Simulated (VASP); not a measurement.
Runs of VASP 6.6.1 on BaTiO3. The structure is that of space group Pm-3m (No. 221), or close to it. The cells are those of the table. 

```csv
task,cell,smearing,gap on the mesh (eV),pressure (GPa)
single point,"a = 3.996 Å, 5 atoms",gaussian 0.01 eV,(a),-1.7
single point,"a = 3.970 Å, 5 atoms",gaussian 0.02 eV,1.75,1.9
single point,"a = 3.943 Å, 5 atoms",gaussian 0.01 eV,1.78,5.8
relaxation of cell and atoms,"relaxed from a = 4.006 Å, 5 atoms",gaussian 0.02 eV,(b),0.0
```

Alike in all rows: level PBEsol; potentials or basis VASP PAW PBE potentials, release 64 (Ba_sv, Ti_sv, O); no spin polarisation; k mesh 8 × 8 × 8; cutoff (eV) 600.

Task: Estimate the missing entries.

Result: (a) 1.71; (b) 1.73.

Caveats: the PAW data sets were made with another functional, which shifts forces and pressure a little; spin-orbit coupling is left out, which moves the levels of the heavy elements; the cell stands under pressure (at least some runs).

A k mesh can miss the band edges, and the runs leave out spin-orbit coupling on Ba.

Wall-clock times with 5 atoms in the input: PBEsol single point (3 runs), 1.8 to 2 min each; PBEsol cell relaxation, 4.1 min. They ran on one MPI rank of Intel Xeon 8259CL. Launch command: `mpirun -np 1 vasp_std > vasp.out`. The times give a sense of scale, and aren't a controlled comparison. The hosts were shared with other jobs.
